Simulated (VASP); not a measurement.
Li17Nb16O48 (a cell with a defect): single point with PBE

Li17Nb16O48 (a cell with a defect):

```
CELL_PARAMETERS angstrom
5.18990 2.99639 9.34445
-5.18990 2.99639 9.34445
0.00000 -5.99278 9.34445
ATOMIC_POSITIONS crystal
Li 0.34302 0.34235 0.34241
Li 0.10991 0.10954 0.10979
Li 0.35879 0.35883 0.85975
Li 0.11056 0.11010 0.60746
Li 0.35906 0.85944 0.35868
Li 0.11048 0.60732 0.11017
Li 0.36124 0.85916 0.85853
Li 0.11026 0.60971 0.61072
Li 0.85984 0.35863 0.35875
Li 0.60787 0.10995 0.11013
Li 0.85888 0.36080 0.85912
Li 0.61089 0.11005 0.60956
Li 0.85943 0.85863 0.36104
Li 0.60978 0.61066 0.11029
Li 0.85885 0.85853 0.85864
Li 0.61381 0.61346 0.61368
Li 0.41734 0.41774 0.41780
Nb 0.50656 0.50616 0.50650
Nb 0.24686 0.24649 0.24661
Nb 0.49954 0.49920 0.00023
Nb 0.24883 0.24966 0.75072
Nb 0.49968 0.00016 0.49919
Nb 0.25001 0.75059 0.24865
Nb 0.50099 0.99796 0.99820
Nb 0.24703 0.75169 0.75210
Nb 0.00051 0.49914 0.49934
Nb 0.75086 0.24869 0.24971
Nb 0.99843 0.50076 0.99805
Nb 0.75246 0.24665 0.75170
Nb 0.99823 0.99815 0.50079
Nb 0.75198 0.75201 0.24681
Nb 0.00001 0.99961 0.99980
Nb 0.74938 0.74907 0.74924
O 0.13867 0.32079 0.44223
O 0.32117 0.44204 0.13841
O 0.44244 0.13825 0.32089
O 0.19394 0.06851 0.38956
O 0.38974 0.19362 0.06857
O 0.06883 0.38948 0.19376
O 0.14210 0.32253 0.94157
O 0.32839 0.44426 0.63438
O 0.44639 0.13758 0.82030
O 0.19609 0.07065 0.88938
O 0.38928 0.20750 0.56179
O 0.07180 0.39047 0.69503
O 0.13792 0.82030 0.44611
O 0.32286 0.94144 0.14184
O 0.44442 0.63427 0.32833
O 0.20780 0.56167 0.38911
O 0.39082 0.69501 0.07158
O 0.07093 0.88924 0.19594
O 0.14059 0.82113 0.94512
O 0.32073 0.94771 0.64159
O 0.44491 0.64025 0.82305
O 0.19537 0.57229 0.88837
O 0.39226 0.70042 0.57021
O 0.07061 0.89118 0.69499
O 0.63452 0.32817 0.44438
O 0.82059 0.44594 0.13788
O 0.94173 0.14173 0.32262
O 0.69506 0.07164 0.39065
O 0.88940 0.19585 0.07078
O 0.56187 0.38919 0.20760
O 0.64173 0.32031 0.94785
O 0.82322 0.44465 0.64033
O 0.94533 0.14031 0.82124
O 0.69523 0.07030 0.89126
O 0.88859 0.19510 0.57232
O 0.57048 0.39198 0.70045
O 0.64061 0.82287 0.44473
O 0.82146 0.94504 0.14043
O 0.94801 0.64145 0.32047
O 0.70071 0.57019 0.39189
O 0.89153 0.69490 0.07033
O 0.57267 0.88830 0.19508
O 0.64184 0.81924 0.94515
O 0.81960 0.94503 0.64157
O 0.94539 0.64142 0.81940
O 0.69450 0.57057 0.89179
O 0.89203 0.69421 0.57073
O 0.57097 0.89159 0.69431
```

| Quantity | Value |
| --- | --- |
| Program | VASP 6.6.1 |
| Task | single point |
| Functional | PBE |
| Potentials or basis | VASP PAW PBE potentials, release 64 (Li_sv, Nb_sv, O) |
| Cutoff | 520 eV |
| k mesh | 1 × 1 × 1 |
| Occupations | fermi-dirac, width 0.01 eV |
| Spin | no spin polarisation |

- Largest force: 0.044 eV/Å

Forces in eV/Å, atoms in the order of the input:
```
Li  -0.002 -0.001  0.025
Li  -0.001  0.001  0.002
Li   0.000  0.002 -0.003
Li  -0.002 -0.004 -0.007
Li   0.001  0.001 -0.001
Li  -0.004  0.001 -0.006
Li   0.002 -0.003 -0.003
Li   0.002 -0.001 -0.007
Li   0.000 -0.001 -0.001
Li   0.001  0.000 -0.007
Li  -0.002  0.002 -0.001
Li   0.000 -0.001 -0.003
Li  -0.001 -0.001 -0.005
Li  -0.001  0.000 -0.006
Li   0.000  0.000  0.001
Li  -0.001  0.001 -0.008
Li   0.004  0.003 -0.001
Nb  -0.007  0.011  0.033
Nb  -0.001  0.001  0.028
Nb  -0.005  0.001  0.038
Nb   0.001 -0.001  0.042
Nb  -0.001 -0.011  0.025
Nb   0.002 -0.002  0.035
Nb  -0.005  0.006  0.043
Nb   0.006  0.004  0.036
Nb  -0.011  0.005  0.037
Nb  -0.004  0.000  0.035
Nb   0.012 -0.014  0.037
Nb  -0.009 -0.002  0.039
Nb   0.008  0.007  0.041
Nb   0.002 -0.001  0.042
Nb   0.000 -0.002  0.032
Nb   0.005  0.001  0.026
O    0.000  0.008 -0.014
O    0.007  0.000 -0.009
O   -0.004 -0.004 -0.010
O   -0.008 -0.006 -0.017
O    0.010 -0.005 -0.017
O   -0.001  0.011 -0.018
O   -0.006  0.010 -0.013
O    0.008 -0.009 -0.012
O   -0.013 -0.006 -0.015
O   -0.010 -0.005 -0.009
O    0.004 -0.006 -0.007
O    0.007  0.008 -0.005
O    0.002  0.012 -0.015
O    0.009 -0.003 -0.011
O   -0.004 -0.007 -0.005
O   -0.010 -0.002 -0.010
O    0.005 -0.010 -0.010
O   -0.001  0.013 -0.008
O    0.000  0.010 -0.011
O    0.011 -0.003 -0.011
O   -0.006 -0.005 -0.006
O   -0.008 -0.006 -0.012
O    0.010 -0.009 -0.013
O   -0.007  0.010 -0.013
O    0.004  0.009 -0.013
O    0.009 -0.002 -0.016
O   -0.009 -0.006 -0.013
O   -0.007  0.004 -0.002
O    0.010 -0.004 -0.006
O    0.009  0.006 -0.008
O    0.003  0.013 -0.009
O    0.010 -0.007 -0.006
O   -0.011 -0.006 -0.012
O   -0.004 -0.009 -0.015
O    0.012 -0.001 -0.015
O    0.002  0.009 -0.013
O   -0.004  0.010 -0.005
O    0.010 -0.004 -0.013
O   -0.003 -0.006 -0.009
O   -0.007 -0.014 -0.017
O    0.010  0.000 -0.012
O   -0.007  0.010 -0.015
O    0.003  0.008 -0.009
O    0.004 -0.010 -0.009
O   -0.012  0.002 -0.011
O   -0.009 -0.003 -0.011
O    0.009 -0.010 -0.012
O   -0.004  0.012 -0.011
```

Levels at points of the mesh, in eV from the Fermi level:
```csv
k point,band 270,band 271,band 272,band 273,band 274,band 275,band 276,band 277
"(0.00, 0.00, 0.00)",-0.45,-0.42,-0.28,-0.28,3.34,3.34,3.34,3.47
```

It took 23 min on 1 thread of AMD EPYC 7R43 64-Core Processor (Zen 3), with other jobs on the host, peak memory 1.1 GiB.

Caveat: the k points lie up to 0.73 Å⁻¹ apart; the cell carries a net charge on a neutralising background, which shifts energy and pressure; the cell is charged against a uniform background, so pressure and absolute levels hang on convention.
